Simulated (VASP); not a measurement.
# InPd in VASP: relaxation of the atoms with PBEsol

Aim: the relaxation of the atoms of InPd with PBEsol.

Program: VASP 6.6.1. These are calculated values, not measurements. Logs are shortened: lines on timing, memory, paths and dates and some standing lists are left out, and cuts for length are marked.

## (1) The cell of the first run

The cell holds a slab with vacuum, 8 atoms: a = 3.272 Å, b = 3.272 Å, c = 31.452 Å, α = 90.00°, β = 90.00°, γ = 90.00°.

## (2) Relaxation of the atoms, PBEsol

INCAR

```
SYSTEM = InPd
  PREC = Accurate
  ENCUT = 450
  EDIFF = 1E-7
  ISMEAR = 0
  SIGMA = 0.1
  LREAL = .False.
  LASPH = .True.
  NELM = 120
  ALGO = Normal
  ISIF = 2
  LWAVE = .False.
  LCHARG = .False.
  LDIPOL = .True.
  IDIPOL = 3
  DIPOL = 0.5 0.5 0.500
  GGA = PS
  IBRION = 2
  NSW = 60
  EDIFFG = -0.04
  GGA_COMPAT = .False.
  NELMIN = 4
  NELMDL = -8
  KPAR = 4
```

KPOINTS

```
regular mesh
0
Gamma
  8 8 1
  0 0 0
```

POSCAR

```
InPd
1.0
    3.2718847800      0.0000000000      0.0000000000
    0.0000000000      3.2718847800      0.0000000000
    0.0000000000      0.0000000000     31.4515966179
Pd In
4 4
Selective dynamics
Direct
    0.5000000000      0.5000000000      0.3179488826  F F F
    0.5000000000      0.5000000000      0.4219780939  F F F
    0.5000000000      0.5000000000      0.5260073052  T T T
    0.5000000000      0.5000000000      0.6300365165  T T T
    0.0000000000      0.0000000000      0.3699634835  F F F
    0.0000000000      0.0000000000      0.4739926948  F F F
    0.0000000000      0.0000000000      0.5780219061  T T T
    0.0000000000      0.0000000000      0.6820511174  T T T
```

Potentials or basis: VASP PAW PBE potentials, release 64 (Pd, In_d).

The run is started by

```bash
cat potpaw_PBE.64/Pd/POTCAR potpaw_PBE.64/In_d/POTCAR > POTCAR
mpirun -np 4 vasp_std > vasp.out
```

OUTCAR:

```text
SYSTEM = InPd
   PREC = Accurate
   ENCUT = 450
   EDIFF = 1E-7
   ISMEAR = 0
   LREAL = .False.
   LASPH = .True.
   NELM = 120
   ISIF = 2
   GGA = PS
   IBRION = 2
   NSW = 60
   EDIFFG = -0.04
   NELMIN = 4
   NELMDL = -8

 ion  position               nearest neighbor table
   1  0.500  0.500  0.318-   5 2.83   5 2.83   5 2.83   5 2.83   2 3.27
   2  0.500  0.500  0.422-   6 2.83   6 2.83   6 2.83   6 2.83   5 2.83   5 2.83   5 2.83   5 2.83
                             3 3.27   1 3.27
   3  0.500  0.500  0.526-   7 2.83   7 2.83   7 2.83   7 2.83   6 2.83   6 2.83   6 2.83   6 2.83
                             2 3.27   4 3.27
   4  0.500  0.500  0.630-   8 2.83   8 2.83   8 2.83   8 2.83   7 2.83   7 2.83   7 2.83   7 2.83
                             3 3.27
   5  0.000  0.000  0.370-   1 2.83   1 2.83   1 2.83   1 2.83   2 2.83   2 2.83   2 2.83   2 2.83
                             6 3.27
   6  0.000  0.000  0.474-   2 2.83   2 2.83   2 2.83   2 2.83   3 2.83   3 2.83   3 2.83   3 2.83
                             7 3.27   5 3.27
   7  0.000  0.000  0.578-   3 2.83   3 2.83   3 2.83   3 2.83   4 2.83   4 2.83   4 2.83   4 2.83
                             6 3.27   8 3.27
   8  0.000  0.000  0.682-   4 2.83   4 2.83   4 2.83   4 2.83   7 3.27

  LATTYP: Found a simple tetragonal cell.
 ALAT       =     3.2718847800
 C/A-ratio  =     9.6126846551

  Lattice vectors:

 A1 = (   3.2718847800,   0.0000000000,   0.0000000000)
 A2 = (   0.0000000000,   3.2718847800,   0.0000000000)
 A3 = (   0.0000000000,   0.0000000000,  31.4515966179)

Analysis of symmetry for initial positions (statically):
=====================================================================
 Subroutine PRICEL returns:
 Original cell was already a primitive cell.

 Routine SETGRP: Setting up the symmetry group for a
 simple tetragonal supercell.

 Subroutine GETGRP returns: Found  8 space group operations
 (whereof  8 operations were pure point group operations)
 out of a pool of 16 trial point group operations.

The static configuration has the point symmetry C_4v.

Analysis of symmetry for dynamics (positions and initial velocities):
=====================================================================
 Subroutine PRICEL returns:
 Original cell was already a primitive cell.

 Routine SETGRP: Setting up the symmetry group for a
 simple tetragonal supercell.

 Subroutine GETGRP returns: Found  8 space group operations
 (whereof  8 operations were pure point group operations)
 out of a pool of 16 trial point group operations.

The dynamic configuration has the point symmetry C_4v.

Analysis of constrained symmetry for selective dynamics:
=====================================================================
 Subroutine PRICEL returns:
 Original cell was already a primitive cell.

 Routine SETGRP: Setting up the symmetry group for a
 simple tetragonal supercell.

 Subroutine GETGRP returns: Found  8 space group operations
 (whereof  8 operations were pure point group operations)
 out of a pool of 16 trial point group operations.

The constrained configuration has the point symmetry C_4v.

 Subroutine INISYM returns: Found  8 space group operations
 (whereof  8 operations are pure point group operations),
 and found     1 'primitive' translations

----------------------------------------------------------------------------------------

                                     Primitive cell

  volume of cell :     336.6966

  direct lattice vectors                    reciprocal lattice vectors
     3.271884780  0.000000000  0.000000000     0.305634234  0.000000000  0.000000000
     0.000000000  3.271884780  0.000000000     0.000000000  0.305634234  0.000000000
     0.000000000  0.000000000 31.451596618     0.000000000  0.000000000  0.031794888

  length of vectors
     3.271884780  3.271884780 31.451596618     0.305634234  0.305634234  0.031794888

  position of ions in fractional coordinates (direct lattice)
     0.500000000  0.500000000  0.317948883
[... 52 lines left out ...]
  0.125000  0.125000  0.000000      4.000000
  0.250000  0.125000  0.000000      8.000000
  0.375000  0.125000  0.000000      8.000000
  0.500000  0.125000  0.000000      4.000000
  0.250000  0.250000  0.000000      4.000000
  0.375000  0.250000  0.000000      8.000000
  0.500000  0.250000  0.000000      4.000000
  0.375000  0.375000  0.000000      4.000000
  0.500000  0.375000  0.000000      4.000000
  0.500000  0.500000  0.000000      1.000000
   k-points           NKPTS =     15   k-points in BZ     NKDIM =     15   number of bands    NBANDS=     55
   number of dos      NEDOS =    301   number of ions     NIONS =      8
   total plane-waves  NPLWV = 129024
   dimension x,y,z NGX =    24 NGY =   24 NGZ =  224
   dimension x,y,z NGXF=    48 NGYF=   48 NGZF=  448
   ions per type =               4   4
   NGX,Y,Z   is equivalent  to a cutoff of  12.19, 12.19, 11.84 a.u.
   NGXF,Y,Z  is equivalent  to a cutoff of  24.39, 24.39, 23.68 a.u.
 SYSTEM =  InPd
   PREC   = accura    normal or accurate (medium, high low for compatibility)
   ISTART =      0    job   : 0-new  1-cont  2-samecut
   ICHARG =      2    charge: 1-file 2-atom 10-const
   ISPIN  =      1    spin polarized calculation?
   LNONCOLLINEAR =      F non collinear calculations
   LSORBIT =      F    spin-orbit coupling
   LASPH  =      T    aspherical Exc in radial PAW
   ENCUT  =  450.0 eV  33.07 Ry    5.75 a.u.   5.66  5.66 54.40*2*pi/ulx,y,z
   NELM   =    120;   NELMIN=  4; NELMDL= -8     # of ELM steps
   EDIFF  = 0.1E-06   stopping-criterion for ELM
   LREAL  =      F    real-space projection
   EDIFFG = -.4E-01   stopping-criterion for IOM
   NSW    =     60    number of steps for IOM
   IBRION =      2    ionic relax: 0-MD 1-quasi-New 2-CG
   NFREE  =      1    steps in history (QN), initial steepest desc. (CG)
   ISIF   =      2    stress and relaxation
   ISYM   =      2    0-nonsym 1-usesym 2-fastsym
   POTIM  = 0.5000    time-step for ionic-motion
   TEBEG  =    0.0;   TEEND  =   0.0 temperature during run
   PSTRESS=    0.0 pullay stress
   NELECT =      92.0000    total number of electrons
   NUPDOWN=      -1.0000    fix difference up-down
   EMIN   =  10.00;   EMAX   =-10.00  energy-range for DOS
   EFERMI =   0.00;   METHOD = LEGACY
   ISMEAR =     0;   SIGMA  =   0.10  broadening in eV -4-tet -1-fermi 0-gaus
   EFERMI_NEDOS =   21; number of points for ismear=-14 and -15
   IALGO  =     38    algorithm
   IMIX   =      4    mixing-type and parameters
     AMIX     =   0.40;   BMIX     =  1.00
     AMIX_MAG =   1.60;   BMIX_MAG =  1.00
  volume/ion in A,a.u.               =      42.09       284.02
  Fermi-wavevector in a.u.,A,eV,Ry     =   1.062326  2.007505 15.354676  1.128537
  Thomas-Fermi vector in A             =   2.197773
   LORBIT       =      0    0 simple, 1 ext, 2 COOP (PROOUT), +10 PAW based schemes
   GGA     = PS    functional components
   LHFCALC =     F    Hartree Fock is set to
   AEXX    =    0.0000 exact exchange contribution
   IVDW    =     0    specifies the selected vdW correction
   LEPSILON=     F    determine dielectric tensor
   LRPA    =     F    only Hartree local field effects (RPA)
 conjugate gradient relaxation of ions
 non-spin polarized calculation
 Gauss-broadening in eV      SIGMA  =   0.10
  energy-cutoff  :      450.00
  volume of cell :      336.70
 maximum number of plane-waves:      7352
 NGX is ok and might be reduce to    24

--------------------------------------- Ionic step        1  -------------------------------------------

 number of electron      91.9999975 magnetization

 Free energy of the ion-electron system (eV)
  ---------------------------------------------------
  ext. energy  EPLUGINS =         0.00000000
  ---------------------------------------------------
  free energy    TOTEN  =       -37.87951898 eV

  energy without entropy =      -37.86944749  energy(sigma->0) =      -37.87448323

------------------------ aborting loop because EDIFF is reached ----------------------------------------

  FORCE on cell =-STRESS in cart. coord.  units (eV):
  Direction    XX          YY          ZZ          XY          YZ          ZX
  --------------------------------------------------------------------------------------
  -------------------------------------------------------------------------------------
  Total       -4.2340993     -4.2340993     -3.9154493      0.0000000      0.0000000      0.0000000
  in kB      -20.1480452    -20.1480452    -18.6317432      0.0000000      0.0000000      0.0000000
  external PRESSURE =     -19.6426112 kB  Pullay stress =       0.0000000 kB
[... 107 lines left out ...]
  FREE ENERGIE OF THE ION-ELECTRON SYSTEM (eV)
  ---------------------------------------------------
  free  energy   TOTEN  =       -37.8867465290 eV

  energy  without entropy=      -37.8775495388  energy(sigma->0) =      -37.88214803

 dipolmoment           0.000000      0.000000      0.034674 electrons x Angstroem

[... ionic steps 4 to 7 ...]

--------------------------------------- Ionic step        8  -------------------------------------------

 number of electron      91.9999989 magnetization

------------------------ aborting loop because EDIFF is reached ----------------------------------------
[... 79 lines left out ...]
--------------------------------------- Ionic step       10  -------------------------------------------

 number of electron      91.9999986 magnetization

 dipolmoment           0.000000      0.000000     -0.031781 electrons x Angstroem

 Free energy of the ion-electron system (eV)
  ---------------------------------------------------
  ext. energy  EPLUGINS =         0.00000000
  ---------------------------------------------------
  free energy    TOTEN  =       -37.89783626 eV

  energy without entropy =      -37.89016985  energy(sigma->0) =      -37.89400306

 E-fermi :   1.6584     XC(G=0):  -5.7649

 val. band max:        1.6200729120   @ k =   0.5000   0.1250   0.0000
 cond. band min:       1.7739406494   @ k =   0.2500   0.1250   0.0000
 fundamental gap:      0.1538677375
 Fermi energy:         1.6583973706

 k-point     1 :       0.0000    0.0000    0.0000
  band No.  band energies     occupation
      1     -13.1945      2.00000
      2     -13.1483      2.00000
      3     -13.1241      2.00000
      4     -12.9601      2.00000
      5     -12.9465      2.00000
      6     -12.8783      2.00000
[... 859 lines left out ...]
     54       4.8265      0.00000
     55       5.0405      0.00000

------------------------ aborting loop because EDIFF is reached ----------------------------------------

 vacuum level on the upper side and lower side of the slab       (xc-potential included)        -0.362         0.164

  FORCE on cell =-STRESS in cart. coord.  units (eV):
  Direction    XX          YY          ZZ          XY          YZ          ZX
  --------------------------------------------------------------------------------------
  -------------------------------------------------------------------------------------
  Total       -3.3201936     -3.3201936     -2.4402429      0.0000000     -0.0000000      0.0000000
  in kB      -15.7992071    -15.7992071    -11.6119440      0.0000000     -0.0000000      0.0000000
  external PRESSURE =     -14.4034528 kB  Pullay stress =       0.0000000 kB
[... 23 lines left out ...]
  FREE ENERGIE OF THE ION-ELECTRON SYSTEM (eV)
  ---------------------------------------------------
  free  energy   TOTEN  =       -37.8978362627 eV

  energy  without entropy=      -37.8901698493  energy(sigma->0) =      -37.89400306

 reached required accuracy - stopping structural energy minimisation

 vacuum level on the upper side and lower side of the slab         5.752         6.287
```

It took 24 min on 4 MPI ranks of Oxide Virtual Turin-like, shared host; peak memory 0.46 GiB.

What came out:

* Free energy: -37.8978 eV
* Energy gained by relaxing: 2.3 meV/atom
* Ionic steps: 10
* Band gap on the k mesh: zero (bands 46 and 47 overlap by 1.47 eV)

The path:
| step | energy change (eV) | largest force on free atoms (eV/Å) | pressure (GPa) |
| --- | --- | --- | --- |
| 1 | 0.0000 | 0.2017 | -1.96 |
| 2 | -0.0039 | 0.1503 | -1.94 |
| 3 | -0.0072 | 0.1351 | -1.86 |
| 4 | -0.0088 | 0.1192 | -1.84 |
| 5 | -0.0124 | 0.0712 | -1.77 |
| 6 | -0.0143 | 0.1274 | -1.62 |
| 7 | -0.0161 | 0.1041 | -1.57 |
| 8 | -0.0178 | 0.0594 | -1.46 |
| 9 | -0.0179 | 0.0479 | -1.43 |
| 10 | -0.0183 | 0.0309 | -1.44 |

Final structure:
```
CELL_PARAMETERS angstrom
3.27188 0.00000 0.00000
0.00000 3.27188 0.00000
0.00000 0.00000 31.45160
ATOMIC_POSITIONS crystal
Pd 0.50000 0.50000 0.31795
Pd 0.50000 0.50000 0.42198
Pd 0.50000 0.50000 0.52332
Pd 0.50000 0.50000 0.62610
In 0.00000 0.00000 0.36996
In 0.00000 0.00000 0.47399
In 0.00000 0.00000 0.57601
In 0.00000 0.00000 0.67811
```

Caveat: the PAW data sets were made with another functional, which shifts forces and pressure a little; spin-orbit coupling is left out, which moves the levels of the heavy elements.

The gap in the log of VASP goes by the Fermi energy; the results here count the filled bands.